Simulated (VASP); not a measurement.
# Ca4YB4 in VASP: a series of runs, part 2 of 2

VASP 6.6.1. Earlier steps stand in the parts before.

## Step 3: Single point, PBE

This run uses another cell than the first one, of 22.95 Å³/atom.

File INCAR:

```
PREC = Accurate
ENCUT = 520
EDIFF = 1E-7
ISMEAR = 0
SIGMA = 0.1
LREAL = F
LASPH = T
NELM = 100
ALGO = Fast
ISIF = 2
LWAVE = F
LCHARG = F
GGA = PE
NBANDS = 42
```

File KPOINTS:

```
Automatic mesh
0
Gamma
  6 6 4
```

File POSCAR:

```
Ca4YB4
1.0
    5.5882600221      0.0000000000      0.0000000000
   -2.7941300110      4.8395751421      0.0000000000
    0.0000000000      0.0000000000      7.6388823341
Ca Y B
4 1 4
Direct
    0.3333333333      0.6666666667      0.7700722189
    0.6666666667      0.3333333333      0.2299277811
    0.3333333333      0.6666666667      0.2298836938
    0.6666666667      0.3333333333      0.7701163062
    0.0000000000      0.0000000000      0.0000000000
    0.5000000000      0.0000000000      0.5000000000
    0.0000000000      0.5000000000      0.5000000000
    0.5000000000      0.5000000000      0.5000000000
    0.0000000000      0.0000000000      0.5000000000
```

Potentials or basis: VASP PAW PBE potentials, release 64 (Ca_sv, Y_sv, B).

The run is started by

```sh
cat potpaw_PBE.64/Ca_sv/POTCAR potpaw_PBE.64/Y_sv/POTCAR potpaw_PBE.64/B/POTCAR > POTCAR
mpirun -np 1 vasp_std > vasp.out
```

OUTCAR:

```text
PREC = Accurate
   ENCUT = 520
   EDIFF = 1E-7
   ISMEAR = 0
   LREAL = F
   LASPH = T
   NELM = 100
   ISIF = 2
   GGA = PE

 ion  position               nearest neighbor table
   1  0.333  0.667  0.770-   6 2.62   7 2.62   8 2.62   5 3.67   5 3.67   5 3.67
   2  0.667  0.333  0.230-   6 2.62   7 2.62   8 2.62   5 3.67   5 3.67   5 3.67
   3  0.333  0.667  0.230-   6 2.62   7 2.62   8 2.62   5 3.67   5 3.67   5 3.67
   4  0.667  0.333  0.770-   6 2.62   7 2.62   8 2.62   5 3.67   5 3.67   5 3.67
   5  0.000  0.000  0.000-   3 3.67   4 3.67   3 3.67   4 3.67   4 3.67   3 3.67   1 3.67   2 3.67
                             1 3.67   2 3.67   1 3.67   2 3.67
   6  0.500  0.000  0.500-   1 2.62   2 2.62   3 2.62   4 2.62
   7  0.000  0.500  0.500-   1 2.62   2 2.62   3 2.62   4 2.62
   8  0.500  0.500  0.500-   1 2.62   2 2.62   3 2.62   4 2.62
   9  0.000  0.000  0.500-

  LATTYP: Found a hexagonal cell.
 ALAT       =     5.5882600221
 C/A-ratio  =     1.3669518426

  Lattice vectors:

 A1 = (   5.5882600221,   0.0000000000,   0.0000000000)
[... 197 lines left out ...]
 Fermi energy:         2.6401441398

 k-point     1 :       0.0000    0.0000    0.0000
  band No.  band energies     occupation
      1     -40.9138      2.00000
      2     -37.7472      2.00000
      3     -37.7355      2.00000
      4     -37.6678      2.00000
      5     -37.6568      2.00000
      6     -20.9918      2.00000
[... 1069 lines left out ...]
     41       5.5052      0.00000
     42       5.7439      0.00000

------------------------ aborting loop because EDIFF is reached ----------------------------------------

  FORCE on cell =-STRESS in cart. coord.  units (eV):
  Direction    XX          YY          ZZ          XY          YZ          ZX
  --------------------------------------------------------------------------------------
  -------------------------------------------------------------------------------------
  Total        0.4360200      0.4360200      0.2726323      0.0000000     -0.0000000     -0.0000000
  in kB        3.3814531      3.3814531      2.1143371      0.0000000     -0.0000000     -0.0000000
  external PRESSURE =       2.9590811 kB  Pullay stress =       0.0000000 kB

 VOLUME and BASIS-vectors are now :
 -----------------------------------------------------------------------------
  energy-cutoff  :      520.00
  volume of cell :      206.59
      direct lattice vectors                 reciprocal lattice vectors
     5.588260022  0.000000000  0.000000000     0.178946577  0.103314854  0.000000000
    -2.794130011  4.839575142  0.000000000     0.000000000  0.206629708  0.000000000
     0.000000000  0.000000000  7.638882334     0.000000000  0.000000000  0.130909203

 POSITION                                       TOTAL-FORCE (eV/Angst)
 -----------------------------------------------------------------------------------
     -0.00000      3.22638      5.88249        -0.000000      0.000000      0.023333
      2.79413      1.61319      1.75639         0.000000     -0.000000     -0.023333
     -0.00000      3.22638      1.75605        -0.000000      0.000000     -0.021617
      2.79413      1.61319      5.88283         0.000000     -0.000000      0.021617
      0.00000      0.00000      0.00000         0.000000      0.000000      0.000000
      2.79413      0.00000      3.81944         0.000000      0.000000      0.000000
     -1.39707      2.41979      3.81944         0.000000      0.000000      0.000000
      1.39707      2.41979      3.81944         0.000000      0.000000      0.000000
      0.00000      0.00000      3.81944         0.000000      0.000000      0.000000
 -----------------------------------------------------------------------------------
    total drift:                               -0.000000      0.000000      0.000000

  FREE ENERGIE OF THE ION-ELECTRON SYSTEM (eV)
  ---------------------------------------------------
  free  energy   TOTEN  =       -28.5878908992 eV

  energy  without entropy=      -28.5408782316  energy(sigma->0) =      -28.56438457
```

OSZICAR:

```text
N       E                     dE             d eps       ncg     rms          rms(c)
DAV:   1     0.536657967750E+03    0.53666E+03   -0.29798E+04  2016   0.139E+03
DAV:   2     0.942127121762E+01   -0.52724E+03   -0.51413E+03  2112   0.399E+02
DAV:   3    -0.305645639393E+02   -0.39986E+02   -0.38008E+02  3086   0.800E+01
[... 13 lines left out ...]
RMM:  71    -0.285878905436E+02   -0.13571E-06   -0.13795E-06  1527   0.229E-03    0.188E-02
RMM:  72    -0.285878906577E+02   -0.11408E-06   -0.13067E-06  1457   0.221E-03    0.189E-02
RMM:  73    -0.285878907697E+02   -0.11200E-06   -0.11241E-06  1545   0.219E-03    0.191E-02
RMM:  74    -0.285878908247E+02   -0.55074E-07   -0.10658E-06  1479   0.211E-03    0.188E-02
RMM:  75    -0.285878908992E+02   -0.74499E-07   -0.89087E-07  1487   0.206E-03
   1 F= -.28587891E+02 E0= -.28564385E+02  d E =-.470127E-01
```

stdout:

```text
POSCAR found type information on POSCAR CaY B
[... 49 lines left out ...]
 num prob  num prob  num prob  num prob  num prob  num prob  num prob  num prob  num prob  num prob  num prob  num prob  num prob  num prob  num prob  num prob  num prob  num prob  num prob  num prob  num prob  num prob  num prob  num prob  num prob  num prob  num prob  num prob  num prob  num prob  num prob  num prob  num prob  num prob  num prob  num prob  num prob  num prob  num prob  num prob  num prob  num prob  num prob  num prob  num prob  num prob  num prob  num prob  num prob  num prob  num prob  num prob  num prob  num prob  num prob  num prob  num prob  num prob  num prob RMM:  39    -0.285878358764E+02   -0.83772E-05   -0.90007E-05  1858   0.149E-02    0.107E-02
 num prob  num prob  num prob  num prob  num prob  num prob  num prob  num prob  num prob  num prob  num prob  num prob  num prob  num prob  num prob  num prob  num prob  num prob  num prob  num prob  num prob  num prob  num prob  num prob  num
```

Wall time 16 min (1 thread of AMD EPYC 9R45 (Zen 5), shared host); peak memory 0.42 GiB.

Results:

```
Free energy            : -28.5879 eV
Pressure               : 0.3 GPa
Largest force          : 0.023 eV/Å
Band gap on the k mesh : zero (an odd number of electrons rules out a gap without spin polarisation)
```

Forces in eV/Å, atoms in the order of the input:
```
Ca   0.000  0.000  0.023
Ca   0.000  0.000 -0.023
Ca   0.000  0.000 -0.022
Ca   0.000  0.000  0.022
Y    0.000  0.000  0.000
B    0.000  0.000  0.000
B    0.000  0.000  0.000
B    0.000  0.000  0.000
B    0.000  0.000  0.000
```

Levels at points of the mesh, in eV from the Fermi level:
```csv
k point,band 30,band 31,band 32,band 33,band 34,band 35
"(0.00, 0.00, 0.00)",-0.14,-0.14,0.09,0.09,0.43,0.43
"(0.50, 0.00, 0.00)",-0.17,0.00,0.07,0.27,0.69,0.73
"(0.00, 0.00, 0.50)",-0.26,-0.26,0.14,0.18,0.18,0.74
"(0.50, 0.00, 0.50)",-0.28,-0.12,-0.05,0.19,0.87,1.13
```

Caveat: an odd number of electrons without spin polarisation forces a metal; a magnetic or distorted state may lie lower.

## Step 4: Relaxation of cell and atoms, PBE

File INCAR:

```
SYSTEM = Ca4YB4
PREC = Accurate ; ENCUT = 600
EDIFF = 1E-6 ; ISMEAR = 0
SIGMA = 0.1 ; LREAL = .False.
LASPH = .True. ; NELM = 60
ALGO = Fast ; ISIF = 3
LWAVE = .False. ; LCHARG = .False.
GGA = PE ; IBRION = 2
NSW = 90 ; EDIFFG = -0.04
```

File KPOINTS:

```
Automatic mesh
0
Gamma
  6 6 4
  0 0 0
```

File POSCAR:

```
Ca4YB4
1.0
    4.8759246200      0.0000000000      0.0000000000
   -2.4379623100      4.2226745900      0.0000000000
    0.0000000000      0.0000000000      7.4660645400
Ca Y B
4 1 4
Direct
    0.3333333300      0.6666666700      0.7555605100
    0.6666666700      0.3333333300      0.2444394900
    0.3333333300      0.6666666700      0.2613829900
    0.6666666700      0.3333333300      0.7386170100
    0.0000000000      0.0000000000      0.0000000000
    0.5000000000      0.0000000000      0.5000000000
    0.0000000000      0.5000000000      0.5000000000
    0.5000000000      0.5000000000      0.5000000000
    0.0000000000      0.0000000000      0.5000000000
```

Potentials or basis: VASP PAW PBE potentials, release 64 (Ca_sv, Y_sv, B).

The run is started by

```sh
cat potpaw_PBE.64/Ca_sv/POTCAR potpaw_PBE.64/Y_sv/POTCAR potpaw_PBE.64/B/POTCAR > POTCAR
mpirun -np 1 vasp_std > vasp.out
```

OUTCAR:

```text
SYSTEM = Ca4YB4
   PREC = Accurate
   ENCUT = 600
   EDIFF = 1E-6
   ISMEAR = 0
   LREAL = .False.
   LASPH = .True.
   NELM = 60
   ISIF = 3
   GGA = PE
   IBRION = 2
   NSW = 90
   EDIFFG = -0.04

 ion  position               nearest neighbor table
   1  0.333  0.667  0.756-   7 2.37   6 2.37   8 2.37   4 2.82   4 2.82   4 2.82   5 3.35   5 3.35
                             5 3.35
   2  0.667  0.333  0.244-   7 2.37   6 2.37   8 2.37   3 2.82   3 2.82   3 2.82   5 3.35   5 3.35
                             5 3.35
   3  0.333  0.667  0.261-   7 2.27   6 2.27   8 2.27   2 2.82   2 2.82   2 2.82   5 3.43   5 3.43
                             5 3.43
   4  0.667  0.333  0.739-   7 2.27   6 2.27   8 2.27   1 2.82   1 2.82   1 2.82   5 3.43   5 3.43
                             5 3.43
   5  0.000  0.000  0.000-   1 3.35   2 3.35   2 3.35   1 3.35   2 3.35   1 3.35   3 3.43   4 3.43
                             4 3.43   3 3.43   3 3.43   4 3.43
   6  0.500  0.000  0.500-   3 2.27   4 2.27   1 2.37   2 2.37
   7  0.000  0.500  0.500-   3 2.27   4 2.27   1 2.37   2 2.37
   8  0.500  0.500  0.500-   3 2.27   4 2.27   1 2.37   2 2.37
   9  0.000  0.000  0.500-

  LATTYP: Found a hexagonal cell.
 ALAT       =     4.8759246200
 C/A-ratio  =     1.5312100005

  Lattice vectors:

 A1 = (   4.8759246200,   0.0000000000,   0.0000000000)
 A2 = (  -2.4379623100,   4.2226745900,   0.0000000000)
[... 1169 lines left out ...]
  external PRESSURE =     160.4111738 kB  Pullay stress =       0.0000000 kB
[... 30 lines left out ...]
--------------------------------------- Ionic step        2  -------------------------------------------

 number of electron      63.0000001 magnetization

------------------------ aborting loop EDIFF was not reached (unconverged)  ----------------------------

  FORCE on cell =-STRESS in cart. coord.  units (eV):
  Direction    XX          YY          ZZ          XY          YZ          ZX
  --------------------------------------------------------------------------------------
  -------------------------------------------------------------------------------------
  Total        0.9890803      0.9890803     -3.1904031      0.0000000     -0.0000000      0.0000000
  in kB        8.1441852      8.1441852    -26.2700957      0.0000000     -0.0000000      0.0000000
  external PRESSURE =      -3.3272418 kB  Pullay stress =       0.0000000 kB
[... 1037 lines left out ...]
     36       4.1048      0.00000
     37       5.1034      0.00000

[... ionic steps 4 to 13 ...]

--------------------------------------- Ionic step       14  -------------------------------------------

 number of electron      62.9999994 magnetization

------------------------ aborting loop because EDIFF is reached ----------------------------------------
[... 81 lines left out ...]
--------------------------------------- Ionic step       16  -------------------------------------------

 number of electron      62.9999997 magnetization

 Free energy of the ion-electron system (eV)
  ---------------------------------------------------
  ext. energy  EPLUGINS =         0.00000000
  ---------------------------------------------------
  free energy    TOTEN  =       -28.58030383 eV

  energy without entropy =      -28.53211635  energy(sigma->0) =      -28.55621009

 E-fermi :   2.5757     XC(G=0):  -9.0401

 val. band max:        2.5729832587   @ k =   0.5000   0.0000   0.0000
 cond. band min:       2.5930939764   @ k =   0.3333  -0.0000   0.0000
 fundamental gap:      0.0201107176
 Fermi energy:         2.5757313317
[... 994 lines left out ...]
  FREE ENERGIE OF THE ION-ELECTRON SYSTEM (eV)
  ---------------------------------------------------
  free  energy   TOTEN  =       -28.5803038323 eV

  energy  without entropy=      -28.5321163467  energy(sigma->0) =      -28.55621009

 reached required accuracy - stopping structural energy minimisation
```

OSZICAR:

```text
N       E                     dE             d eps       ncg     rms          rms(c)
DAV:   1     0.634771991705E+03    0.63477E+03   -0.33642E+04  1776   0.184E+03
DAV:   2     0.217600248495E+02   -0.61301E+03   -0.60256E+03  1845   0.498E+02
DAV:   3    -0.309719373804E+02   -0.52732E+02   -0.50400E+02  2776   0.105E+02
[... 522 lines left out ...]
RMM:  14    -0.285802989319E+02   -0.25263E-05   -0.25429E-05  1825   0.160E-02    0.193E-02
RMM:  15    -0.285803009494E+02   -0.20175E-05   -0.18805E-05  1663   0.134E-02    0.201E-02
RMM:  16    -0.285803021236E+02   -0.11742E-05   -0.13674E-05  1529   0.115E-02    0.226E-02
RMM:  17    -0.285803031069E+02   -0.98327E-06   -0.10447E-05  1433   0.989E-03    0.248E-02
RMM:  18    -0.285803038323E+02   -0.72544E-06   -0.78470E-06  1323   0.852E-03
  16 F= -.28580304E+02 E0= -.28556210E+02  d E =-.690936E-02
```

Wall time 77 min (1 thread of AMD EPYC 9R45 (Zen 5), shared host); peak memory 0.4 GiB.

What came out:

- Free energy: -28.5803 eV
- Relaxed volume: 23.25 Å³/atom
- Relaxed cell: a = 5.624 Å, b = 5.624 Å, c = 7.639 Å, α = 90.00°, β = 90.00°, γ = 120.00°
- Space group after relaxing (to 0.1 Å): P6/mmm (No. 191)
- Energy gained by relaxing: 296.8 meV/atom
- Ionic steps: 16
- Pressure after relaxing: 0.0 GPa
- Largest force after relaxing: 0.031 eV/Å
- Band gap on the k mesh: zero (an odd number of electrons rules out a gap without spin polarisation)

Forces on the atoms (eV/Å):
```
Ca   0.000  0.000  0.031
Ca   0.000  0.000 -0.031
Ca   0.000  0.000 -0.007
Ca   0.000  0.000  0.007
Y    0.000  0.000  0.000
B    0.000  0.000  0.000
B    0.000  0.000  0.000
B    0.000  0.000  0.000
B    0.000  0.000  0.000
```

The path:
```
step  energy change (eV)  largest force (eV/Å)  pressure (GPa)  volume (Å³)
   1              0.0000                3.5368           16.04       153.72
   2             -2.3556                0.4893           -0.33       194.58
   3             -2.3860                0.3393            0.99       188.85
   4             -2.3862                0.3623            0.78       189.60
   5             -2.4313                0.2685            0.50       193.00
   6             -2.5024                0.0715           -0.19       203.34
   7             -2.5090                0.1032           -0.38       206.92
   8             -2.5366                0.2398            0.20       205.68
   9             -2.5501                0.4361            0.90       204.11
  10             -2.5609                0.4468            0.91       204.46
  11             -2.5908                0.4710            0.91       205.45
  12             -2.6263                0.4918            0.90       207.22
  13             -2.6544                0.3094            0.29       209.58
  14             -2.6647                0.1283           -0.30       212.13
  15             -2.6673                0.1044           -0.24       211.42
  16             -2.6716                0.0308           -0.03       209.29
```

Final structure:
```xyz
9
Lattice="5.6244 0.0000 0.0000 -2.8122 4.8709 0.0000 0.0000 0.0000 7.6394" Properties=species:S:1:pos:R:3 pbc="T T T"
Ca    0.0000    3.2473    5.8782
Ca    2.8122    1.6236    1.7612
Ca    0.0000    3.2473    1.7565
Ca    2.8122    1.6236    5.8828
Y     0.0000    0.0000    0.0000
B     2.8122    0.0000    3.8197
B    -1.4061    2.4354    3.8197
B     1.4061    2.4354    3.8197
B     0.0000    0.0000    3.8197
```

Caveat: the volume moved by over 15 % at a fixed basis, so the end points are rough; an odd number of electrons without spin polarisation forces a metal; a magnetic or distorted state may lie lower.

## Step 5: Single point, PBE

This run uses another cell than the first one, of 23.29 Å³/atom.

File INCAR:

```
SYSTEM = Ca4YB4
PREC = Accurate ; ENCUT = 500
EDIFF = 1E-6 ; ISMEAR = 0
SIGMA = 0.2 ; LREAL = .False.
LASPH = .True. ; NELM = 120
ALGO = Normal ; ISIF = 2
LWAVE = .False. ; LCHARG = .False.
GGA = PE ; NBANDS = 42
GGA_COMPAT = .False.
```

File KPOINTS:

```
regular mesh
0
Gamma
  6 6 4
  0 0 0
```

File POSCAR:

```
Ca4YB4
1.0
    5.6450397278      0.0000000000      0.0000000000
   -2.8225198639      4.8887478096      0.0000000000
    0.0000000000      0.0000000000      7.5964188712
Ca Y B
4 1 4
Direct
    0.3333333333      0.6666666667      0.7695758882
    0.6666666667      0.3333333333      0.2304241118
    0.3333333333      0.6666666667      0.2304241118
    0.6666666667      0.3333333333      0.7695758882
    0.0000000000      0.0000000000      0.0000000000
    0.5000000000      0.0000000000      0.5000000000
    1.0000000000      0.5000000000      0.5000000000
    0.5000000000      0.5000000000      0.5000000000
    0.0000000000      0.0000000000      0.5000000000
```

The run is started by

```sh
cat potpaw_PBE.64/Ca_sv/POTCAR potpaw_PBE.64/Y_sv/POTCAR potpaw_PBE.64/B/POTCAR > POTCAR
mpirun -np 1 vasp_std > vasp.out
```

It took 6.8 min on 1 thread of Intel Xeon (Emerald Rapids), shared host; peak memory 0.4 GiB.

It converged, with:

* Free energy: -28.6630 eV
* Pressure: 0.2 GPa
* Largest force: 0.048 eV/Å
* Band gap on the k mesh: zero (an odd number of electrons rules out a gap without spin polarisation)

Forces in eV/Å, atoms in the order of the input:
```
Ca   0.000  0.000  0.048
Ca   0.000  0.000 -0.048
Ca   0.000  0.000 -0.048
Ca   0.000  0.000  0.048
Y    0.000  0.000  0.000
B    0.000  0.000  0.000
B    0.000  0.000  0.000
B    0.000  0.000  0.000
B    0.000  0.000  0.000
```

Stress tensor (GPa, compression positive):
```
0.03 0.00 0.00
0.00 0.03 0.00
0.00 0.00 0.43
```

Levels at points of the mesh, in eV from the Fermi level:
```csv
k point,band 30,band 31,band 32,band 33,band 34,band 35
"(0.00, 0.00, 0.00)",-0.16,-0.16,0.05,0.05,0.45,0.45
"(0.50, 0.00, 0.00)",-0.23,-0.03,0.06,0.26,0.67,0.70
"(0.00, 0.00, 0.50)",-0.25,-0.25,0.12,0.12,0.20,0.76
"(0.50, 0.00, 0.50)",-0.33,-0.13,-0.03,0.20,0.80,1.07
```

Caveat: an odd number of electrons without spin polarisation forces a metal; a magnetic or distorted state may lie lower.

## Step 6: Overview

| task | cell | cutoff (eV) | smearing | gap on the mesh (eV) | pressure (GPa) | largest force (eV/Å) |
| --- | --- | --- | --- | --- | --- | --- |
| single point | a = 4.876, b = 4.876, c = 7.466 Å, angles 90.0, 90.0, 120.0°, 9 atoms, atomic positions A | 520 | gaussian 0.1 eV | none | 16.0 | 3.54 |
| single point | a = 5.588, b = 5.588, c = 7.639 Å, angles 90.0, 90.0, 120.0°, 9 atoms, atomic positions B | 520 | gaussian 0.1 eV | none | 0.3 | 0.02 |
| relaxation of cell and atoms | relaxed from a = 4.876, b = 4.876, c = 7.466 Å, angles 90.0, 90.0, 120.0°, 9 atoms, atomic positions A | 600 | gaussian 0.1 eV | none | 0.0 | 0.03 |
| single point | a = 5.645, b = 5.645, c = 7.596 Å, angles 90.0, 90.0, 120.0°, 9 atoms, atomic positions C | 500 | gaussian 0.2 eV | none | 0.2 | 0.05 |

Alike in all rows: level PBE; potentials or basis VASP PAW PBE potentials, release 64 (Ca_sv, Y_sv, B); no spin polarisation; k mesh 6 × 6 × 4.

Caveats: an odd number of electrons without spin polarisation forces a metal; a magnetic or distorted state may lie lower; the stress differs along the axes, from 10 to 27 GPa (at least some runs); the volume moved by over 15 % at a fixed basis, so the end points are rough (at least some runs).

Total energies depend on the potentials used, so only differences within one code and one set of settings carry meaning.

The gap in the log of VASP goes by the Fermi energy; the results here count the filled bands.